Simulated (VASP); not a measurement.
# NaMn3 (P1) in VASP: single point with PBE

Aim: the single point of NaMn3 with PBE.

All numbers are computed with VASP 6.6.1; they aren't measurements. Logs are shortened: lines on timing, memory, paths and dates and some standing lists are left out, and cuts for length are marked.

### Step 1. The cell of the first run

The typed cell holds 4 atoms: a = 3.815 Å, b = 3.679 Å, c = 3.858 Å, α = 92.42°, β = 90.15°, γ = 87.66°.

### Step 2. Single point, PBE, collinear spin, ferrimagnetic start

Input file INCAR:

```
SYSTEM = NaMn3
PREC = Accurate
ENCUT = 500
EDIFF = 1E-6
ISMEAR = -1
SIGMA = 0.15
LREAL = .FALSE.
LASPH = .TRUE.
NELM = 200
ALGO = Normal
ISIF = 2
LWAVE = .FALSE.
LCHARG = .FALSE.
ISPIN = 2
MAGMOM = 0 5 -5 5
LORBIT = 11
LMAXMIX = 4
GGA = PE
NBANDS = 35
GGA_COMPAT = .FALSE.
```

Input file KPOINTS:

```
Automatic mesh
0
Gamma
  2 2 2
  0.5 0.5 0.5
```

Input file POSCAR:

```
NaMn3
1.0
    3.8138220000      0.0762870000     -0.0042720000
    0.0762870000      3.6778260000     -0.0796330000
   -0.0042720000     -0.0796330000      3.8573110000
Na Mn
1 3
Direct
    0.0346500000      0.2674850000      0.2428130000
   -0.0278690000      0.7574370000      0.6728940000
    0.5066210000      0.2588310000      0.6916350000
    0.4635480000      0.7336980000      0.1836370000
```

Potentials or basis: VASP PAW PBE potentials, release 64 (Na_pv, Mn_pv).

Run with:

```sh
cat potpaw_PBE.64/Na_pv/POTCAR potpaw_PBE.64/Mn_pv/POTCAR > POTCAR
mpirun -np 1 vasp_std > vasp.out
```

OUTCAR:

```text
SYSTEM = NaMn3
   PREC = Accurate
   ENCUT = 500
   EDIFF = 1E-6
   ISMEAR = -1
   LREAL = .FALSE.
   LASPH = .TRUE.
   NELM = 200
   ISIF = 2
   ISPIN = 2
   LORBIT = 11
   GGA = PE

 ion  position               nearest neighbor table
   1  0.035  0.267  0.243-   2 2.40   4 2.44   3 2.49   4 2.51   2 2.58   3 2.66   4 2.73   3 2.79
                             2 2.85   2 2.91   3 2.93
   2  0.972  0.757  0.673-   1 2.40   3 2.51   1 2.58   3 2.61   4 2.66   3 2.69   4 2.70   4 2.72
                             4 2.78   3 2.80   1 2.85   1 2.91
   3  0.507  0.259  0.692-   1 2.49   2 2.51   4 2.53   2 2.61   1 2.66   4 2.68   2 2.69   4 2.70
                             4 2.78   1 2.79   2 2.80   1 2.93
   4  0.464  0.734  0.184-   1 2.44   1 2.51   3 2.53   2 2.66   3 2.68   3 2.70   2 2.70   2 2.72
                             1 2.73   3 2.78   2 2.78

  LATTYP: Found a triclinic cell.
 ALAT       =     5.1909469584
 B/A-ratio  =     0.7088261469
 C/A-ratio  =     1.0438089589
 COS(alpha) =     0.0014303208
 COS(beta)  =     0.5169785071
 COS(gamma) =     0.6788860347

  Lattice vectors:

 A1 = (  -3.7375350000,   3.6015390000,  -0.0753610000)
 A2 = (   0.0762870000,   3.6778260000,  -0.0796330000)
 A3 = (  -3.8095500000,   0.0033460000,  -3.8530390000)

Analysis of symmetry for initial positions (statically):
=====================================================================
 Subroutine PRICEL returns:
 Original cell was already a primitive cell.

 Routine SETGRP: Setting up the symmetry group for a
 triclinic supercell.

 Subroutine GETGRP returns: Found  1 space group operations
 (whereof  1 operations were pure point group operations)
 out of a pool of  2 trial point group operations.

The static configuration has the point symmetry C_1 .

Analysis of symmetry for dynamics (positions and initial velocities):
=====================================================================
 Subroutine PRICEL returns:
 Original cell was already a primitive cell.

 Routine SETGRP: Setting up the symmetry group for a
 triclinic supercell.

 Subroutine GETGRP returns: Found  1 space group operations
 (whereof  1 operations were pure point group operations)
 out of a pool of  2 trial point group operations.

The dynamic configuration has the point symmetry C_1 .

Analysis of structural, dynamic, and magnetic symmetry:
=====================================================================
 Subroutine PRICEL returns:
 Original cell was already a primitive cell.

 Routine SETGRP: Setting up the symmetry group for a
 triclinic supercell.

 Subroutine GETGRP returns: Found  1 space group operations
 (whereof  1 operations were pure point group operations)
 out of a pool of  2 trial point group operations.

The overall configuration has the point symmetry C_1 .

 Subroutine INISYM returns: Found  1 space group operations
 (whereof  1 operations are pure point group operations),
 and found     1 'primitive' translations

----------------------------------------------------------------------------------------

                                     Primitive cell

  volume of cell :      54.0582

  direct lattice vectors                    reciprocal lattice vectors
     3.813822000  0.076287000 -0.004272000     0.262313119 -0.005437148  0.000178265
     0.076287000  3.677826000 -0.079633000    -0.005437148  0.272134052  0.005612102
    -0.004272000 -0.079633000  3.857311000     0.000178265  0.005612102  0.259364016

  length of vectors
     3.814587291  3.679478931  3.858135277     0.262369524  0.272246213  0.259424787

  position of ions in fractional coordinates (direct lattice)
     0.034650000  0.267485000  0.242813000
     0.972131000  0.757437000  0.672894000
     0.506621000  0.258831000  0.691635000
     0.463548000  0.733698000  0.183637000

  ion indices of the primitive-cell ions
   primitive index   ion index
                 1           1
                 2           2
                 3           3
                 4           4

----------------------------------------------------------------------------------------

 KPOINTS: Automatic mesh

Automatic generation of k-mesh.
 Grid dimensions read from file:
 generate k-points for:    2    2    2

 Generating k-lattice:

  Cartesian coordinates                     Fractional coordinates (reciprocal lattice)
     0.131156560 -0.002718574  0.000089133     0.500000000 -0.000000000  0.000000000
    -0.002718574  0.136067026  0.002806051    -0.000000000  0.500000000 -0.000000000
     0.000089133  0.002806051  0.129682008     0.000000000 -0.000000000  0.500000000

  Length of vectors
     0.131184762  0.136123107  0.129712393

  Shift w.r.t. Gamma in fractional coordinates (k-lattice)
     0.500000000  0.500000000  0.500000000

 Subroutine IBZKPT returns following result:
 ===========================================

 Found      4 irreducible k-points:

 Following reciprocal coordinates:
            Coordinates               Weight
  0.250000  0.250000  0.250000      2.000000
 -0.250000  0.250000  0.250000      2.000000
  0.250000 -0.250000  0.250000      2.000000
 -0.250000 -0.250000  0.250000      2.000000
   k-points           NKPTS =      4   k-points in BZ     NKDIM =      4   number of bands    NBANDS=     35
   number of dos      NEDOS =    301   number of ions     NIONS =      4
   total plane-waves  NPLWV =  21952
   dimension x,y,z NGX =    28 NGY =   28 NGZ =   28
   dimension x,y,z NGXF=    56 NGYF=   56 NGZF=   56
   ions per type =               1   3
   NGX,Y,Z   is equivalent  to a cutoff of  12.20, 12.65, 12.07 a.u.
   NGXF,Y,Z  is equivalent  to a cutoff of  24.41, 25.30, 24.13 a.u.
 SYSTEM =  NaMn3
   PREC   = accura    normal or accurate (medium, high low for compatibility)
   ISTART =      0    job   : 0-new  1-cont  2-samecut
   ICHARG =      2    charge: 1-file 2-atom 10-const
   ISPIN  =      2    spin polarized calculation?
   LNONCOLLINEAR =      F non collinear calculations
   LSORBIT =      F    spin-orbit coupling
   LASPH  =      T    aspherical Exc in radial PAW
   ENCUT  =  500.0 eV  36.75 Ry    6.06 a.u.   6.95  6.71  7.03*2*pi/ulx,y,z
   NELM   =    200;   NELMIN=  2; NELMDL= -5     # of ELM steps
   EDIFF  = 0.1E-05   stopping-criterion for ELM
   LREAL  =      F    real-space projection
   EDIFFG = 0.1E-04   stopping-criterion for IOM
   NSW    =      0    number of steps for IOM
   IBRION =     -1    ionic relax: 0-MD 1-quasi-New 2-CG
   NFREE  =      0    steps in history (QN), initial steepest desc. (CG)
   ISIF   =      2    stress and relaxation
   ISYM   =      2    0-nonsym 1-usesym 2-fastsym
   POTIM  = 0.5000    time-step for ionic-motion
   TEBEG  =    0.0;   TEEND  =   0.0 temperature during run
   PSTRESS=    0.0 pullay stress
   NELECT =      46.0000    total number of electrons
   NUPDOWN=      -1.0000    fix difference up-down
   EMIN   =  10.00;   EMAX   =-10.00  energy-range for DOS
   EFERMI =   0.00;   METHOD = LEGACY
   ISMEAR =    -1;   SIGMA  =   0.15  broadening in eV -4-tet -1-fermi 0-gaus
   EFERMI_NEDOS =   21; number of points for ismear=-14 and -15
   IALGO  =     38    algorithm
   IMIX   =      4    mixing-type and parameters
     AMIX     =   0.40;   BMIX     =  1.00
     AMIX_MAG =   1.60;   BMIX_MAG =  1.00
  volume/ion in A,a.u.               =      13.51        91.20
  Fermi-wavevector in a.u.,A,eV,Ry     =   1.551340  2.931607 32.744525  2.406655
  Thomas-Fermi vector in A             =   2.655873
   LORBIT       =     11    0 simple, 1 ext, 2 COOP (PROOUT), +10 PAW based schemes
   GGA     = PE    functional components
   LHFCALC =     F    Hartree Fock is set to
   AEXX    =    0.0000 exact exchange contribution
   IVDW    =     0    specifies the selected vdW correction
   LEPSILON=     F    determine dielectric tensor
   LRPA    =     F    only Hartree local field effects (RPA)
 spin polarized calculation
  energy-cutoff  :      500.00
  volume of cell :       54.06
 maximum number of plane-waves:      1380
   NGX = 13   NGY = 13   NGZ = 15

 number of electron      45.9999999 magnetization       1.9530559

 Free energy of the ion-electron system (eV)
  ---------------------------------------------------
  ext. energy  EPLUGINS =         0.00000000
  ---------------------------------------------------
  free energy    TOTEN  =       -24.54217256 eV

  energy without entropy =      -24.20252208  energy(sigma->0) =      -24.37234732

 E-fermi :   6.9625     XC(G=0): -11.9172

 val. band max:        6.9526501007   @ k =  -0.2500   0.2500   0.2500
 cond. band min:       7.0446889056   @ k =   0.2500   0.2500   0.2500
 fundamental gap:      0.0920388048
 Fermi energy:         6.9625236615

 spin component 1

 k-point     1 :       0.2500    0.2500    0.2500
  band No.  band energies     occupation
      1     -42.0803      1.00000
      2     -42.0320      1.00000
      3     -41.8889      1.00000
      4     -41.7907      1.00000
      5     -41.7468      1.00000
      6     -41.6557      1.00000
[... 27 lines left out ...]
     34      16.7248      0.00000
     35      19.1665      0.00000

 k-point     2 :      -0.2500    0.2500    0.2500
  band No.  band energies     occupation
      1     -42.0800      1.00000
      2     -42.0307      1.00000
      3     -41.8885      1.00000
      4     -41.7946      1.00000
      5     -41.7413      1.00000
      6     -41.6552      1.00000
[... 27 lines left out ...]
     34      16.7418      0.00000
     35      19.4398      0.00000

 k-point     3 :       0.2500   -0.2500    0.2500
  band No.  band energies     occupation
      1     -42.0811      1.00000
      2     -42.0307      1.00000
      3     -41.8890      1.00000
      4     -41.7913      1.00000
      5     -41.7465      1.00000
      6     -41.6554      1.00000
[... 27 lines left out ...]
     34      16.7266      0.00000
     35      19.0733      0.00000

 k-point     4 :      -0.2500   -0.2500    0.2500
  band No.  band energies     occupation
      1     -42.0815      1.00000
      2     -42.0320      1.00000
      3     -41.8892      1.00000
      4     -41.7957      1.00000
      5     -41.7439      1.00000
      6     -41.6556      1.00000
[... 27 lines left out ...]
     34      16.3541      0.00000
     35      18.7176      0.00000
 Fermi energy:         6.9625236615

 spin component 2

 k-point     1 :       0.2500    0.2500    0.2500
  band No.  band energies     occupation
      1     -42.5736      1.00000
      2     -42.5551      1.00000
      3     -42.2933      1.00000
      4     -39.4579      1.00000
      5     -39.4388      1.00000
      6     -39.4161      1.00000
[... 27 lines left out ...]
     34      16.8601      0.00000
     35      19.3784      0.00000

 k-point     2 :      -0.2500    0.2500    0.2500
  band No.  band energies     occupation
      1     -42.5735      1.00000
      2     -42.5542      1.00000
      3     -42.2916      1.00000
      4     -39.4646      1.00000
      5     -39.4308      1.00000
      6     -39.4127      1.00000
[... 27 lines left out ...]
     34      16.9007      0.00000
     35      19.5306      0.00000

 k-point     3 :       0.2500   -0.2500    0.2500
  band No.  band energies     occupation
      1     -42.5746      1.00000
      2     -42.5542      1.00000
      3     -42.2929      1.00000
      4     -39.4631      1.00000
      5     -39.4335      1.00000
      6     -39.4167      1.00000
[... 27 lines left out ...]
     34      16.8653      0.00000
     35      19.2732      0.00000

 k-point     4 :      -0.2500   -0.2500    0.2500
  band No.  band energies     occupation
      1     -42.5748      1.00000
      2     -42.5550      1.00000
      3     -42.2946      1.00000
      4     -39.4584      1.00000
      5     -39.4282      1.00000
      6     -39.4149      1.00000
[... 27 lines left out ...]
     34      16.5949      0.00000
     35      18.9304      0.00000

------------------------ aborting loop because EDIFF is reached ----------------------------------------

  FORCE on cell =-STRESS in cart. coord.  units (eV):
  Direction    XX          YY          ZZ          XY          YZ          ZX
  --------------------------------------------------------------------------------------
  -------------------------------------------------------------------------------------
  Total        2.5948769      1.2121530      2.5785630     -0.5781100      1.0233650     -0.1254075
  in kB       76.9069679     35.9257941     76.4234566    -17.1340268     30.3304941     -3.7168271
  external PRESSURE =      63.0854062 kB  Pullay stress =       0.0000000 kB

 VOLUME and BASIS-vectors are now :
 -----------------------------------------------------------------------------
  energy-cutoff  :      500.00
  volume of cell :       54.06
      direct lattice vectors                 reciprocal lattice vectors
     3.813822000  0.076287000 -0.004272000     0.262313119 -0.005437148  0.000178265
     0.076287000  3.677826000 -0.079633000    -0.005437148  0.272134052  0.005612102
    -0.004272000 -0.079633000  3.857311000     0.000178265  0.005612102  0.259364016

 POSITION                                       TOTAL-FORCE (eV/Angst)
 -----------------------------------------------------------------------------------
      0.15152      0.96707      0.91516        -1.487110     -0.759247     -1.853080
      3.76244      2.80630      2.53109        -0.161650      0.347333      1.488786
      1.94895      0.93551      2.64508         0.093383     -0.020508      0.680133
      1.82308      2.71915      0.64794         1.555376      0.432423     -0.315840
 -----------------------------------------------------------------------------------
    total drift:                               -0.000799      0.000040      0.001061

  FREE ENERGIE OF THE ION-ELECTRON SYSTEM (eV)
  ---------------------------------------------------
  free  energy   TOTEN  =       -24.5421725567 eV

  energy  without entropy=      -24.2025220821  energy(sigma->0) =      -24.37234732

 total charge

# of ion       s       p       d       tot
------------------------------------------
    1        0.176   6.099   0.000   6.275
    2        0.364   6.220   5.097  11.682
    3        0.388   6.262   5.005  11.655
    4        0.361   6.218   5.092  11.672
--------------------------------------------------
tot          1.290  24.799  15.195  41.284

 magnetization (x)

# of ion       s       p       d       tot
------------------------------------------
    1       -0.004  -0.002   0.000  -0.006
    2        0.017   0.011   2.327   2.355
    3       -0.048  -0.072  -2.655  -2.775
    4        0.019   0.008   2.395   2.422
--------------------------------------------------
tot         -0.016  -0.056   2.067   1.995
```

Wall time 27 s (1 thread of Intel Xeon (Emerald Rapids), shared host); peak memory 0.17 GiB.

Results:

```yaml
Free_energy: -24.5422 eV
Pressure: 6.3 GPa
Largest_force: 2.494 eV/Å
Net_moment: 1.95 μB per cell
Site_moments: Na -0.01; Mn +2.35, -2.77, +2.42 μB
Valence_electrons_inside_the_program's_atomic_spheres: Na 6.28; Mn 11.68, 11.65, 11.67
```

Forces on the atoms (eV/Å):
```
Na  -1.487 -0.759 -1.853
Mn  -0.162  0.347  1.489
Mn   0.093 -0.021  0.680
Mn   1.555  0.432 -0.316
```

Levels at points of the mesh, in eV from the Fermi level:
Spin up:
| k point | band 20 | band 21 | band 22 | band 23 | band 24 | band 25 | band 26 | band 27 | band 28 | band 29 |
| --- | --- | --- | --- | --- | --- | --- | --- | --- | --- | --- |
| (0.25, 0.25, 0.25) | -1.79 | -1.50 | -1.02 | -0.75 | -0.36 | 0.40 | 0.74 | 0.99 | 1.14 | 2.49 |
Spin down:
```tsv
k point	band 18	band 19	band 20	band 21	band 22	band 23	band 24	band 25	band 26	band 27
(0.25, 0.25, 0.25)	-2.24	-1.51	-0.57	-0.42	-0.14	0.08	0.66	0.87	1.49	1.70
```

Caveat: the k points lie up to 0.86 Å⁻¹ apart, too coarse for converged energies, forces and pressures; forces of over 1 eV/Å act on the atoms, so gaps and moduli don't describe the material at rest.
